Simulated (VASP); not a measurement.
The system is TeOs.

```xyz
2
Lattice="3.2815 0.0000 0.0000 0.0000 3.2815 0.0000 0.0000 0.0000 3.4294" Properties=species:S:1:pos:R:3 pbc="T T T"
Te    1.6407    1.6407    1.7147
Os    0.0000    0.0000    0.0000
```

The cell was built from a structure type or drawn by symmetry, and may not be a known phase.

- Program: VASP 6.6.1
- Task: relaxation of cell and atoms
- Functional: PBE
- Potentials or basis: VASP PAW PBE potentials, release 64 (Te, Os)
- Cutoff: 600 eV
- k mesh: 6 × 6 × 6
- Occupations: gaussian, width 0.1 eV
- Spin: no spin polarisation

At the start: pressure -0.2 GPa; volume 18.46 Å³/atom.

Problem. How do energy, volume and symmetry change on relaxing?

Solution. Over 13 steps the energy falls by 2.9 meV/atom and the volume is 18.40 Å³/atom (-0.3 %); space group P4/mmm (No. 123, to 0.1 Å) before and after.

The path:
| step | energy change (eV) | largest force (eV/Å) | pressure (GPa) | volume (Å³) |
| --- | --- | --- | --- | --- |
| 1 | 0.0000 | 0.0000 | -0.21 | 36.93 |
| 2 | -0.0005 | 0.0000 | 0.35 | 36.80 |
| 3 | -0.0005 | 0.0000 | 0.69 | 36.72 |
| 4 | -0.0007 | 0.0000 | 0.69 | 36.72 |
| 5 | -0.0013 | 0.0000 | 0.68 | 36.72 |
| 6 | -0.0024 | 0.0000 | 0.65 | 36.72 |
| 7 | -0.0045 | 0.0000 | 0.63 | 36.70 |
| 8 | -0.0026 | 0.0000 | 0.59 | 36.64 |
| 9 | -0.0053 | 0.0000 | 0.61 | 36.69 |
| 10 | -0.0054 | 0.0000 | 0.59 | 36.67 |
| 11 | -0.0055 | 0.0000 | 0.59 | 36.68 |
| 12 | -0.0056 | 0.0000 | -0.38 | 36.88 |
| 13 | -0.0057 | 0.0000 | 0.03 | 36.80 |

Final structure:
```xyz
2
Lattice="3.2191 0.0000 0.0000 0.0000 3.2191 0.0000 0.0000 0.0000 3.5513" Properties=species:S:1:pos:R:3 pbc="T T T"
Te    1.6096    1.6096    1.7757
Os    0.0000    0.0000    0.0000
```

Run time: the PBE cell relaxation behind this (2 atoms in its input) took 86 s on one MPI rank of AMD EPYC 9R45 (Zen 5). Command: `mpirun -np 1 vasp_std > vasp.out`. The host was shared with other jobs, which can slow a run.
